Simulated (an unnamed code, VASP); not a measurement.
# Mg32O31: VASP beside the unnamed code

```
Mg O
1.0
     8.82240    0.00000    0.00000
     0.00000    8.82240    0.00000
     0.00000    0.00000    8.82240
Mg O
32 31
Direct
  0.50001 0.00001 0.99999
  0.75000 0.25000 0.99937
  0.75000 0.00225 0.25000
  0.99999 0.00001 0.99999
  0.25000 0.25000 0.99775
  0.50001 0.49999 0.99999
  0.75000 0.75000 0.99775
  0.25000 0.00939 0.25000
  0.50225 0.25000 0.25000
  0.75000 0.49775 0.25000
  0.50001 0.00001 0.50001
  0.75000 0.25000 0.50063
  0.75000 0.00063 0.75000
  0.99999 0.49999 0.99999
  0.25000 0.75000 0.99061
  0.99775 0.25000 0.25000
  0.25000 0.49061 0.25000
  0.50939 0.75000 0.25000
  0.99999 0.00001 0.50001
  0.25000 0.25000 0.50225
  0.50001 0.49999 0.50001
  0.75000 0.75000 0.50225
  0.25000 0.00225 0.75000
  0.50063 0.25000 0.75000
  0.75000 0.49937 0.75000
  0.99061 0.75000 0.25000
  0.99999 0.49999 0.50001
  0.25000 0.75000 0.50939
  0.99937 0.25000 0.75000
  0.25000 0.49775 0.75000
  0.50225 0.75000 0.75000
  0.99775 0.75000 0.75000
  0.75000 0.25000 0.25000
  0.99940 0.49940 0.25000
  0.99994 0.25000 0.50006
  0.25000 0.25000 0.25000
  0.50060 0.49940 0.25000
  0.75000 0.75000 0.25000
  0.99940 0.00060 0.25000
  0.50006 0.25000 0.50006
  0.75000 0.49994 0.50006
  0.75000 0.25000 0.75000
  0.99994 0.49994 0.75000
  0.99994 0.25000 0.99994
  0.99940 0.75000 0.50060
  0.50060 0.00060 0.25000
  0.25000 0.49940 0.50060
  0.50060 0.75000 0.50060
  0.75000 0.00006 0.50006
  0.25000 0.25000 0.75000
  0.50006 0.49994 0.75000
  0.75000 0.75000 0.75000
  0.99994 0.00006 0.75000
  0.50006 0.25000 0.99994
  0.75000 0.49994 0.99994
  0.99940 0.75000 0.99940
  0.25000 0.00060 0.50060
  0.25000 0.75000 0.75000
  0.50006 0.00006 0.75000
  0.25000 0.49940 0.99940
  0.50060 0.75000 0.99940
  0.75000 0.00006 0.99994
  0.25000 0.00060 0.99940
```

Alike in both runs: functional PBE; dispersion D3(BJ); k mesh 1 × 1 × 1; occupations gaussian, width 0.05 eV; no spin polarisation.

The unnamed code relaxed the structure, and its values are those at the end. VASP's run is a single point on that final structure, the one shown.

|  | VASP | unnamed code |
| --- | --- | --- |
| version | VASP 6.6.1 | unnamed code |
| potentials or method | VASP PAW PBE potentials, release 64 (Mg, O) | scalar-relativistic, plane waves, PAW |
| plane-wave cutoff (eV) | 520 | 420 |
| valence electrons in the cell | 250 | 506 |

```tsv
	VASP	unnamed code	unnamed code less VASP
rms of the force components (eV/Å)	0.011	0.011	-0.0001
```

VASP's potentials hold 250 valence electrons a cell and the unnamed code's 506, so a difference there can come from the potentials and not from the codes.

Time and hardware:

- unnamed code: 14 s of wall time on 4 threads of an Arm Neoverse V1, started by `dft run input.yaml --threads 4 --pin off --max-ram 10240MiB --backend cpu --events-out ev --progress --plain --runs-dir out`.

Each time is that of a single run on a shared host, so it is rough. The unnamed code's time covers its whole relaxation, of 4 steps. The unnamed code was a development build. These times show the scale of the cost.
